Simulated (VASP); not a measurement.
# Te (P6_3/mmc) in VASP: further runs, part 2 of 2

VASP 6.6.1. Earlier steps stand in the parts before.

### 3 Single point, r2SCAN

This run uses another cell than the first one, of 54.93 Å³/atom.

POSCAR

```
Te
1.0
    4.9490834352      0.0000000000      0.0000000000
   -2.4745417176      4.2860319803      0.0000000000
    0.0000000000      0.0000000000     10.3582179687
Te
4
Direct
    0.3333333333      0.6666666667      0.4651592024
    0.6666666667      0.3333333333      0.9651592024
    0.6666666667      0.3333333333      0.5348407976
    0.3333333333      0.6666666667      0.0348407976
```

INCAR.step1

```
PREC = Accurate
ENCUT = 520
ISMEAR = 0
SIGMA = 0.1
LREAL = F
LASPH = T
NELM = 100
NBANDS = 20
GGA = PE
ALGO = Normal
EDIFF = 1E-4
LWAVE = T
LCHARG = F
```

INCAR.step2

```
PREC = Accurate
ENCUT = 520
EDIFF = 1E-7
ISMEAR = 0
SIGMA = 0.1
LREAL = F
LASPH = T
NELM = 100
ALGO = Normal
ISIF = 2
LWAVE = F
LCHARG = F
METAGGA = R2SCAN
LMIXTAU = T
NBANDS = 20
ISTART = 1
```

KPOINTS

```
Automatic mesh
0
Gamma
  12 12 6
```

Potentials or basis: VASP PAW PBE potentials, release 64 (Te).

Command:

```
cat potpaw_PBE.64/Te/POTCAR > POTCAR
cp INCAR.step1 INCAR
mpirun -np 1 vasp_std > vasp.out
cp INCAR.step2 INCAR
mpirun -np 1 vasp_std > vasp.out
```

OUTCAR:

```text
PREC = Accurate
   ENCUT = 520
   EDIFF = 1E-7
   ISMEAR = 0
   LREAL = F
   LASPH = T
   NELM = 100
   ISIF = 2
   METAGGA = R2SCAN
   ISTART = 1

 ion  position               nearest neighbor table
   1  0.333  0.667  0.465-   3 2.95   3 2.95   3 2.95
   2  0.667  0.333  0.965-   4 2.95   4 2.95   4 2.95
   3  0.667  0.333  0.535-   1 2.95   1 2.95   1 2.95
   4  0.333  0.667  0.035-   2 2.95   2 2.95   2 2.95

  LATTYP: Found a hexagonal cell.
 ALAT       =     4.9490834352
 C/A-ratio  =     2.0929568281

  Lattice vectors:

 A1 = (   4.9490834352,   0.0000000000,   0.0000000000)
 A2 = (  -2.4745417176,   4.2860319803,   0.0000000000)
 A3 = (   0.0000000000,   0.0000000000,  10.3582179687)

Analysis of symmetry for initial positions (statically):
=====================================================================
 Subroutine PRICEL returns:
 Original cell was already a primitive cell.

 Routine SETGRP: Setting up the symmetry group for a
 hexagonal supercell.

 Subroutine GETGRP returns: Found 24 space group operations
[... 170 lines left out ...]
  energy without entropy =     -100.20977430  energy(sigma->0) =     -100.21241444

 E-fermi :   1.8576     XC(G=0):  -7.0684

 val. band max:        1.8476624181   @ k =   0.0833   0.0000   0.0000
 cond. band min:       1.8599948993   @ k =   0.0000   0.0000   0.5000
 fundamental gap:      0.0123324812
 Fermi energy:         1.8576032982

 k-point     1 :       0.0000    0.0000    0.0000
  band No.  band energies     occupation
      1     -11.7368      2.00000
      2     -11.6811      2.00000
      3      -7.1482      2.00000
      4      -7.0066      2.00000
      5      -2.1875      2.00000
      6      -2.1875      2.00000
[... 541 lines left out ...]
     19       7.9302      0.00000
     20       8.0337      0.00000

 [... further k-points ...]

------------------------ aborting loop because EDIFF is reached ----------------------------------------

  FORCE on cell =-STRESS in cart. coord.  units (eV):
  Direction    XX          YY          ZZ          XY          YZ          ZX
  --------------------------------------------------------------------------------------
  -------------------------------------------------------------------------------------
  Total        0.0198950      0.0198950      0.0135568      0.0000000     -0.0000000      0.0000000
  in kB        0.1450738      0.1450738      0.0988559      0.0000000     -0.0000000      0.0000000
  external PRESSURE =       0.1296679 kB  Pullay stress =       0.0000000 kB

 VOLUME and BASIS-vectors are now :
 -----------------------------------------------------------------------------
  energy-cutoff  :      520.00
  volume of cell :      219.72
      direct lattice vectors                 reciprocal lattice vectors
     4.949083435  0.000000000  0.000000000     0.202057616  0.116658019  0.000000000
    -2.474541718  4.286031980  0.000000000     0.000000000  0.233316038  0.000000000
     0.000000000  0.000000000 10.358217969     0.000000000  0.000000000  0.096541703

 POSITION                                       TOTAL-FORCE (eV/Angst)
 -----------------------------------------------------------------------------------
     -0.00000      2.85735      4.81822         0.000000      0.000000     -0.012606
      2.47454      1.42868      9.99733         0.000000     -0.000000     -0.012606
      2.47454      1.42868      5.54000        -0.000000     -0.000000      0.012606
     -0.00000      2.85735      0.36089        -0.000000      0.000000      0.012606
 -----------------------------------------------------------------------------------
    total drift:                               -0.000000     -0.000000      0.000000

  FREE ENERGIE OF THE ION-ELECTRON SYSTEM (eV)
  ---------------------------------------------------
  free  energy   TOTEN  =      -100.2150545841 eV

  energy  without entropy=     -100.2097743006  energy(sigma->0) =     -100.21241444
```

OSZICAR.step1:

```text
N       E                     dE             d eps       ncg     rms          rms(c)
DAV:   1     0.117874904891E+03    0.11787E+03   -0.81091E+03  3040   0.906E+02
DAV:   2    -0.106452842171E+01   -0.11894E+03   -0.11618E+03  4236   0.143E+02
DAV:   3    -0.113086133042E+02   -0.10244E+02   -0.10177E+02  3840   0.460E+01
DAV:   4    -0.115788919679E+02   -0.27028E+00   -0.27017E+00  4168   0.829E+00
DAV:   5    -0.115831709273E+02   -0.42790E-02   -0.42788E-02  4092   0.113E+00    0.136E+01
DAV:   6    -0.114885694372E+02    0.94601E-01   -0.10325E-01  3568   0.110E+00    0.854E+00
DAV:   7    -0.114583825073E+02    0.30187E-01   -0.21709E-01  3596   0.162E+00    0.361E-01
DAV:   8    -0.114567916182E+02    0.15909E-02   -0.23186E-02  3420   0.585E-01    0.124E-01
DAV:   9    -0.114569098765E+02   -0.11826E-03   -0.35041E-04  3680   0.103E-01    0.752E-02
DAV:  10    -0.114570563396E+02   -0.14646E-03   -0.10663E-04  2704   0.545E-02    0.267E-02
DAV:  11    -0.114570687417E+02   -0.12402E-04   -0.89812E-06  2216   0.198E-02
   1 F= -.11457069E+02 E0= -.11454144E+02  d E =-.584857E-02
```

It took 12 min on 1 thread of AMD EPYC 9R45 (Zen 5), shared host; peak memory 0.5 GiB.

What came out:

* Free energy: -100.2151 eV
* Pressure: 0.0 GPa
* Largest force: 0.013 eV/Å
* Band gap on the k mesh: zero (bands 12 and 13 overlap by 0.26 eV)

Forces on the atoms (eV/Å):
```
Te   0.000  0.000 -0.013
Te   0.000  0.000 -0.013
Te   0.000  0.000  0.013
Te   0.000  0.000  0.013
```

Levels at points of the mesh, in eV from the Fermi level:
| k point | band 8 | band 9 | band 10 | band 11 | band 12 | band 13 | band 14 | band 15 | band 16 | band 17 |
| --- | --- | --- | --- | --- | --- | --- | --- | --- | --- | --- |
| (0.00, 0.00, 0.00) | -3.99 | -3.28 | -2.57 | -0.71 | -0.06 | -0.06 | 0.06 | 0.06 | 0.30 | 3.73 |
| (0.50, 0.00, 0.00) | -3.46 | -2.25 | -1.70 | -1.53 | -1.24 | 1.84 | 1.97 | 2.19 | 2.24 | 4.45 |
| (0.00, 0.00, 0.50) | -4.02 | -2.99 | -2.99 | -0.16 | -0.16 | 0.00 | 0.00 | 0.00 | 0.00 | 4.54 |
| (0.50, 0.00, 0.50) | -3.65 | -1.98 | -1.98 | -1.40 | -1.40 | 2.04 | 2.04 | 2.11 | 2.11 | 4.89 |

Caveat: the PAW data sets were made with another functional, which shifts forces and pressure a little; spin-orbit coupling is left out, which moves the levels of the heavy elements.

### 4 Single point, r2SCAN

This run uses another cell than the first one, of 54.11 Å³/atom.

POSCAR

```
Te
1.0
    4.9125465927      0.0000000000      0.0000000000
   -2.4562732964      4.2543901465      0.0000000000
    0.0000000000      0.0000000000     10.3551071556
Te
4
Direct
    0.3333333333      0.6666666667      0.4626310874
    0.6666666667      0.3333333333      0.9626310874
    0.6666666667      0.3333333333      0.5373689126
    0.3333333333      0.6666666667      0.0373689126
```

INCAR.step1

```
SYSTEM = Te
PREC = Accurate
ENCUT = 520
ISMEAR = 0
SIGMA = 0.1
LREAL = .FALSE.
LASPH = .TRUE.
NELM = 100
NBANDS = 20
GGA = PE
ALGO = Normal
EDIFF = 1E-4
LWAVE = .TRUE.
LCHARG = .FALSE.
```

INCAR.step2

```
SYSTEM = Te
PREC = Accurate
ENCUT = 520
EDIFF = 1E-7
ISMEAR = 0
SIGMA = 0.1
LREAL = .FALSE.
LASPH = .TRUE.
NELM = 100
ALGO = Normal
ISIF = 2
LWAVE = .FALSE.
LCHARG = .FALSE.
METAGGA = R2SCAN
LMIXTAU = .TRUE.
NBANDS = 20
ISTART = 1
```

KPOINTS

```
Automatic mesh
0
G
  6 6 2
  0 0 0
```

Command:

```
cat potpaw_PBE.64/Te/POTCAR > POTCAR
cp INCAR.step1 INCAR
mpirun -np 1 vasp_std > vasp.out
cp INCAR.step2 INCAR
mpirun -np 1 vasp_std > vasp.out
```

Wall time 2.4 min (1 thread of AMD EPYC 9R45 (Zen 5), shared host); peak memory 0.36 GiB.

The run converged. Its results:

- Free energy: -100.2218 eV
- Pressure: 0.0 GPa
- Band gap on the k mesh: zero (bands 12 and 13 overlap by 0.37 eV)

Levels at points of the mesh, in eV from the Fermi level:
| k point | band 8 | band 9 | band 10 | band 11 | band 12 | band 13 | band 14 | band 15 | band 16 | band 17 |
| --- | --- | --- | --- | --- | --- | --- | --- | --- | --- | --- |
| (0.00, 0.00, 0.00) | -4.07 | -3.35 | -2.63 | -0.96 | -0.16 | -0.16 | -0.03 | -0.03 | 0.15 | 3.68 |
| (0.50, 0.00, 0.00) | -3.63 | -2.46 | -1.74 | -1.71 | -1.26 | 1.76 | 1.82 | 2.12 | 2.20 | 4.41 |
| (0.00, 0.00, 0.50) | -4.10 | -3.06 | -3.06 | -0.35 | -0.35 | -0.10 | -0.10 | -0.10 | -0.10 | 4.47 |
| (0.50, 0.00, 0.50) | -3.84 | -2.17 | -2.17 | -1.44 | -1.44 | 1.97 | 1.97 | 2.01 | 2.01 | 4.81 |

Caveat: the PAW data sets were made with another functional, which shifts forces and pressure a little; spin-orbit coupling is left out, which moves the levels of the heavy elements.

### 5 Overview

| cell | k mesh | gap on the mesh (eV) | pressure (GPa) | largest force (eV/Å) |
| --- | --- | --- | --- | --- |
| a = 4.563, b = 4.563, c = 7.529 Å, angles 90.0, 90.0, 120.0°, 4 atoms, atomic positions A | 6 × 6 × 4 | none | 15.6 | 0.54 |
| a = 4.949, b = 4.949, c = 10.358 Å, angles 90.0, 90.0, 120.0°, 4 atoms, atomic positions B | 12 × 12 × 6 | none | 0.0 | 0.01 |
| a = 4.913, b = 4.913, c = 10.355 Å, angles 90.0, 90.0, 120.0°, 4 atoms, atomic positions C | 6 × 6 × 2 | none | 0.0 | - |

Alike in all rows: task single point; level r2SCAN; potentials or basis VASP PAW PBE potentials, release 64 (Te); no spin polarisation; cutoff (eV) 520; smearing gaussian 0.1 eV.

Caveats: the PAW data sets were made with another functional, which shifts forces and pressure a little; spin-orbit coupling is left out, which moves the levels of the heavy elements; the cell stands under pressure (at least some runs).

Absolute energies hang on the potentials; compare differences alone.

The gap in the log of VASP goes by the Fermi energy; the results here count the filled bands.